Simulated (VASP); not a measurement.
Set up this calculation in VASP 6.6.1, as the native input.

- Task: single point
- Functional: PBE
- Dispersion: D3(BJ)
- Potentials or basis: VASP PAW PBE potentials, release 64 (Ga_d, Sb)
- Cutoff: 400 eV
- k mesh: 6 × 6 × 1
- Occupations: gaussian, width 0.05 eV
- Spin: no spin polarisation
- Dipole correction: yes
- Further INCAR settings: ALGO = Normal; EDIFF = 1e-06; NBANDS = 26; NELMDL = -8

The structure of GaSb lies in POSCAR:

```
GaSb
1.0
    4.3491655765      0.0000000000      0.0000000000
   -2.1745827882      3.7664878745      0.0000000000
    0.0000000000      0.0000000000     18.9102903910
Ga Sb
2 2
Direct
    0.3333333333      0.6666666666      0.2915779763
    0.0000000000      1.5000000000      0.4573467914
    0.6666666667      0.3333333333      0.2379656741
    0.3333333333      1.1666666666      0.3971451920
```

This cell differs from its parent crystal: layers slid over each other, then relaxed in part.

The input as run:

INCAR

```
SYSTEM = GaSb
PREC = Accurate ; ENCUT = 400
EDIFF = 1E-6 ; ISMEAR = 0
SIGMA = 0.05 ; LREAL = .False.
LASPH = .True. ; NELM = 120
ALGO = Normal ; ISIF = 2
LWAVE = .False. ; LCHARG = .False.
LDIPOL = .True. ; IDIPOL = 3
DIPOL = 0.5 0.5 0.346 ; GGA = PE
IVDW = 12 ; NBANDS = 26
GGA_COMPAT = .False. ; NELMDL = -8
```

KPOINTS

```
regular mesh
0
Gamma
  6 6 1
  0 0 0
```

Potentials or basis: VASP PAW PBE potentials, release 64 (Ga_d, Sb).

Launch:

```bash
$ cat potpaw_PBE.64/Ga_d/POTCAR potpaw_PBE.64/Sb/POTCAR > POTCAR
$ mpirun -np 1 vasp_std > vasp.out
```

Results of the run:

* Largest force: 0.404 eV/Å
* Band gap on the k mesh: zero (bands 18 and 19 overlap by 0.41 eV)
* Dispersion energy per atom: -0.238 eV

Caveat: the cell differs from its parent crystal (layers slid over each other, then relaxed in part); spin-orbit coupling is left out, which moves the levels of the heavy elements.

It took 99 s on 1 thread of Intel Xeon 8481C, with other jobs on the host, peak memory 0.32 GiB.
